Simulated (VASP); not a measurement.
# Na3Al4Cl16 (a cell with a defect) in VASP: a series of runs, part 2 of 2

VASP 6.6.1.

**3. Single point, PBE**

Input file INCAR:

```
PREC = Accurate ; ENCUT = 400
EDIFF = 1E-6 ; ISMEAR = -1
SIGMA = 0.05 ; LREAL = F
LASPH = T ; NELM = 120
ALGO = Normal ; ISIF = 2
LWAVE = F ; LCHARG = F
GGA = PE ; NELECT = 146.0
NBANDS = 90 ; GGA_COMPAT = F
```

Input file KPOINTS:

```
regular mesh
0
Gamma
  1 1 1
```

Input file POSCAR:

```
Na3Al4Cl16
1.0
    6.6831700000      0.0000000000      0.0000000000
    0.0000000000      9.9848600000      0.0000000000
    0.0000000000      0.0000000000     10.4252200000
Na Al Cl
3 4 16
Direct
    0.4789493609      0.0489741469      0.3572490557
    0.4980570597      0.5560318322      0.0531883260
    0.9487563536      0.5466676548      0.6950261002
    0.6243444354      0.2254613485      0.8093929912
    0.9153141398      0.7137906791      0.2725601954
    0.3855505696      0.7608819753      0.6970788146
    0.0425247300      0.2386112574      0.2271798581
    0.7921839486      0.0677525774      0.8926238487
    0.8747645204      0.9189212468      0.3374317281
    0.3223320670      0.5902235985      0.5953543426
    0.1354746325      0.4339670261      0.1593635434
    0.7316138898      0.4207169655      0.8840772665
    0.7518138847      0.5759820368      0.3796562567
    0.2316714972      0.9233279185      0.5999489699
    0.2194168336      0.1067716523      0.1091967364
    0.7253144840      0.2464030542      0.5959394622
    0.8099150553      0.7273912704      0.0831541205
    0.2894285197      0.7443269109      0.8952520906
    0.1342925588      0.2354564811      0.4371130777
    0.3422926545      0.2607848282      0.8538045240
    0.2304445346      0.7086629157      0.2876006454
    0.6957476766      0.7813028926      0.6647437656
    0.7462775898      0.2299681718      0.2324555261
```

Potentials or basis: VASP PAW PBE potentials, release 64 (Na_pv, Al, Cl).

Command:

```
cat potpaw_PBE.64/Na_pv/POTCAR potpaw_PBE.64/Al/POTCAR potpaw_PBE.64/Cl/POTCAR > POTCAR
mpirun -np 1 vasp_gam > vasp.out
```

OUTCAR:

```text
PREC = Accurate
   ENCUT = 400
   EDIFF = 1E-6
   ISMEAR = -1
   LREAL = F
   LASPH = T
   NELM = 120
   ISIF = 2
   GGA = PE
   NELECT = 146.0

 ion  position               nearest neighbor table
   1  0.479  0.049  0.357-
   2  0.498  0.556  0.053-  17 2.71  12 2.71
   3  0.949  0.547  0.695-
   4  0.624  0.225  0.809-  20 1.97   8 2.12  12 2.22  16 2.33
   5  0.915  0.714  0.273-  13 2.08  17 2.10  21 2.11   9 2.17
[... 323 lines left out ...]
  -------------------------------------------------------------------------------------
  Total       20.1008168     14.5977761      6.9414620      2.6325904      2.0087216      0.2271160
  in kB       46.2929195     33.6192146     15.9864421      6.0629523      4.6261596      0.5230564
  external PRESSURE =      31.9661921 kB  Pullay stress =       0.0000000 kB

 VOLUME and BASIS-vectors are now :
 -----------------------------------------------------------------------------
  energy-cutoff  :      400.00
  volume of cell :      695.68
      direct lattice vectors                 reciprocal lattice vectors
     6.683170000  0.000000000  0.000000000     0.149629592  0.000000000  0.000000000
     0.000000000  9.984860000  0.000000000     0.000000000  0.100151630  0.000000000
     0.000000000  0.000000000 10.425220000     0.000000000  0.000000000  0.095921237

 POSITION                                       TOTAL-FORCE (eV/Angst)
 -----------------------------------------------------------------------------------
      3.20090      0.48900      3.72440        -0.105596     -0.007070      0.169852
      3.32860      5.55190      0.55450        -0.248788     -0.041013      0.182919
      6.34070      5.45840      7.24580        -0.204257     -0.109863     -0.176996
      4.17260      2.25120      8.43810         3.017869     -0.151226     -1.900133
      6.11720      7.12710      2.84150         0.434869      0.914476      0.319218
      2.57670      7.59730      7.26720        -0.123457      1.471118      0.294198
[... 15 lines left out ...]
      4.64980      7.80120      6.93010         0.819872      0.101887      0.369019
      4.98750      2.29620      2.42340        -3.032550      0.005109     -0.267908
 -----------------------------------------------------------------------------------
    total drift:                                0.000318     -0.000614     -0.002607

  FREE ENERGIE OF THE ION-ELECTRON SYSTEM (eV)
  ---------------------------------------------------
  free  energy   TOTEN  =       -82.7302323821 eV

  energy  without entropy=      -82.7302323821  energy(sigma->0) =      -82.73023238
```

Run time: 2.5 min. Hardware: 1 thread of Intel Xeon 8259CL, shared host; peak memory 0.48 GiB.

Results:

| Item | Value |
| --- | --- |
| Free energy | -82.7302 eV |
| Largest force | 3.569 eV/Å |

Forces on the atoms (eV/Å):
```
Na  -0.106 -0.007  0.170
Na  -0.249 -0.041  0.183
Na  -0.204 -0.110 -0.177
Al   3.018 -0.151 -1.900
Al   0.435  0.914  0.319
Al  -0.123  1.471  0.294
Al   3.143  0.206  0.927
Cl  -0.250 -0.007 -0.050
Cl  -0.564  0.184  0.348
Cl  -0.748 -1.804 -0.520
Cl   0.019 -0.050 -0.353
Cl   0.799  0.598  0.101
Cl  -0.325 -0.677  0.492
Cl   0.284  0.073  0.270
Cl  -0.078 -0.423  0.638
Cl  -0.759 -0.117  1.511
Cl  -0.372 -0.145 -1.026
Cl   0.029 -0.062 -0.122
Cl   0.445 -0.207 -1.225
Cl  -3.003  0.044  0.114
Cl   0.822  0.205 -0.093
Cl   0.820  0.102  0.369
Cl  -3.033  0.005 -0.268
```

Levels at points of the mesh, in eV from the Fermi level:
```csv
k point,band 71,band 72,band 73,band 74,band 75,band 76
"(0.00, 0.00, 0.00)",-1.60,-1.39,-1.22,3.27,4.65,4.83
```

Caveat: the k points lie up to 0.94 Å⁻¹ apart, too coarse for converged energies, forces and pressures; the cell carries a net charge on a neutralising background, which shifts energy and pressure; the cell is charged against a uniform background, so pressure and absolute levels hang on convention.

**4. Single point, PBE**

Input file INCAR:

```
ALGO = Normal
EDIFF = 1E-6
ENCUT = 400
GGA = PE
GGA_COMPAT = False
ISIF = 2
ISMEAR = -1
LASPH = True
LCHARG = False
LREAL = False
LWAVE = False
NBANDS = 90
NELECT = 146.0
NELM = 120
PREC = Accurate
SIGMA = 0.05
```

Input file KPOINTS:

```
k-points
0
Gamma
  1 1 1
```

Input file POSCAR:

```
Na3Al4Cl16
1.0
    6.6831700000      0.0000000000      0.0000000000
    0.0000000000      9.9848600000      0.0000000000
    0.0000000000      0.0000000000     10.4252200000
Na Al Cl
3 4 16
Direct
    0.4453425545      0.0961555795      0.4383408695
    0.4801314346      0.5914754939      0.0700033189
    0.6797971621      0.5282097095      0.5836903202
    0.6268731755      0.2388916820      0.8096327943
    0.9436240586      0.7443569564      0.2686657931
    0.3421879138      0.7547226501      0.7178649467
    0.0784358321      0.2506394682      0.2338847526
    0.7584424757      0.0752339041      0.9070504028
    0.8111270550      0.9095270239      0.3714837672
    0.2664005255      0.5519356305      0.6274399965
    0.2283497203      0.3827795282      0.0717490854
    0.6861713827      0.4453142057      0.8621784480
    0.9164513247      0.5529671923      0.3655270584
    0.2516620107      0.9054508526      0.5947979995
    0.1888325450      0.0464002500      0.1788835152
    0.7256436691      0.2292671104      0.5966205030
    0.8644849675      0.7464401103      0.0712790713
    0.2764556341      0.7718585939      0.9203546784
    0.2368337181      0.3241808097      0.4122982537
    0.2986307396      0.2217857837      0.7961846369
    0.2680614140      0.7512473885      0.2741620800
    0.6744254598      0.7568859253      0.7038796304
    0.7710861762      0.2211448132      0.2444073123
```

Command:

```
cat potpaw_PBE.64/Na_pv/POTCAR potpaw_PBE.64/Al/POTCAR potpaw_PBE.64/Cl/POTCAR > POTCAR
mpirun -np 1 vasp_gam > vasp.out
```

Wall time 2.4 min (1 thread of Intel Xeon 8259CL, shared host); peak memory 0.48 GiB.

The run converged. Its results:

```yaml
Free_energy: -83.2249 eV
Largest_force: 2.239 eV/Å
```

Forces in eV/Å, atoms in the order of the input:
```
Na   0.158 -0.190 -0.055
Na   0.036  0.106  0.041
Na   0.041 -0.365 -0.073
Al  -1.036 -0.439 -0.883
Al   0.576  0.328  0.261
Al   0.962 -1.516  0.296
Al   2.097 -0.055 -0.783
Cl   0.025  0.256  0.021
Cl  -0.131 -0.398  0.127
Cl   0.170  1.175  0.736
Cl  -0.897 -0.558  1.183
Cl   0.285 -0.081  0.123
Cl  -0.871  0.108 -0.037
Cl  -0.621  0.852 -0.476
Cl   0.087  1.286  0.414
Cl  -0.132  0.241  0.711
Cl  -0.751 -0.331  0.092
Cl   0.092  0.007 -0.753
Cl  -0.363 -0.748 -0.833
Cl   0.903 -0.103 -0.131
Cl   0.406 -0.243 -0.012
Cl  -0.291  0.137  0.116
Cl  -0.743  0.532 -0.085
```

Levels at points of the mesh, in eV from the Fermi level:
| k point | band 71 | band 72 | band 73 | band 74 | band 75 | band 76 |
| --- | --- | --- | --- | --- | --- | --- |
| (0.00, 0.00, 0.00) | -1.45 | -1.42 | -1.20 | 3.09 | 4.22 | 4.32 |

Caveat: the k points lie up to 0.94 Å⁻¹ apart, too coarse for converged energies, forces and pressures; the cell carries a net charge on a neutralising background, which shifts energy and pressure; the cell is charged against a uniform background, so pressure and absolute levels hang on convention.
